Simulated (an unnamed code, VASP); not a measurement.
# Two plane-wave programs on MoH5

File INCAR:

```
SYSTEM = MoH5
PREC = Accurate
ENCUT = 910
EDIFF = 1E-7
ISMEAR = 0
SIGMA = 0.1
LREAL = .FALSE.
LASPH = .TRUE.
NELM = 120
ALGO = Normal
ISIF = 3
LWAVE = .FALSE.
LCHARG = .FALSE.
GGA = PE
IBRION = 2
NSW = 90
EDIFFG = -0.04
GGA_COMPAT = .FALSE.
NELMIN = 4
```

File KPOINTS:

```
Automatic mesh
0
G
  6 6 4
  0 0 0
```

The input POSCAR:

```
MoH5
1.0
    3.7067389000      0.0000000000      0.0000000000
    0.0000000000      3.7067389000      0.0000000000
    0.0000000000      0.0000000000      4.9712583400
H Mo
5 1
Direct
    0.3489060900      0.0000000000      0.5454677300
    0.6510939100      0.0000000000      0.5454677300
    0.0000000000      0.3489060900      0.5454677300
    0.0000000000      0.6510939100      0.5454677300
    0.5000000000      0.5000000000      0.7357092000
    0.5000000000      0.5000000000      0.1278882800
```

Input for the unnamed code:

```yaml
crystal:
  lattice:
    - [3.7067389, 0.0, 0.0]
    - [0.0, 3.7067389, 0.0]
    - [0.0, 0.0, 4.97125834]
  atoms:
    - { symbol: H, position: [0.34890609, 0.0, 0.54546773] }
    - { symbol: H, position: [0.65109391, 0.0, 0.54546773] }
    - { symbol: H, position: [0.0, 0.34890609, 0.54546773] }
    - { symbol: H, position: [0.0, 0.65109391, 0.54546773] }
    - { symbol: H, position: [0.5, 0.5, 0.7357092] }
    - { symbol: Mo, position: [0.5, 0.5, 0.12788828] }
basis:
  ecutwfc: 420
kpoints:
  mp_grid: { grid: [6, 6, 4] }
hamiltonian:
  xc: pbe
scf:
  occupations: { method: gaussian, width: 0.1 }
  lower_state_search: "off"
output:
  forces: true
  stress: true
  eigenvalues: true
relax:
  adjacent_minimum: "off"
  f_tol: 0.04
  max_steps: 70
  cell: { stress_tol: 0.4 }
```

Alike in both runs: task relaxation of cell and atoms; functional PBE; k mesh 6 × 6 × 4; occupations gaussian, width 0.1 eV; no spin polarisation.

|  | VASP | unnamed code |
| --- | --- | --- |
| version | VASP 6.6.1 | unnamed code |
| potentials or method | VASP PAW PBE potentials, release 64 (H_h, Mo_sv), cutoff 910 eV | scalar-relativistic, plane waves, PAW |
| valence electrons in the cell | 19 | 19 |

The unnamed code gave:

```
gap on the k mesh at the Fermi level, each at its own relaxed structure (eV) : none
relaxed volume (Å³/atom)                                                     : 9.58
relaxed cell length with the largest relative difference (Å)                 : 7.726
```

Which values does VASP return?

gap on the k mesh at the Fermi level, each at its own relaxed structure (eV): none; relaxed volume (Å³/atom): 8.45; relaxed cell length with the largest relative difference (Å): 6.731.

A gap of «none» marks a metal or a gap that the smearing closes. One of these differences is far larger than is usual between the two programs; its cause wasn't traced.

Noted on VASP's run: the volume moved by over 15 %.

How long it took:

- unnamed code: 184 s of wall time on 1 thread of an Intel Xeon at 2.5 GHz (Skylake/Cascade Lake), started by `dft run input.yaml --threads 1 --pin off --max-ram 2560MiB --backend cpu --events-out ev --progress --plain --runs-dir out`.

Each time is that of a single run on a host shared with other jobs, which can slow it. The unnamed code's time covers its whole relaxation, of 32 steps. The unnamed code was a development build.
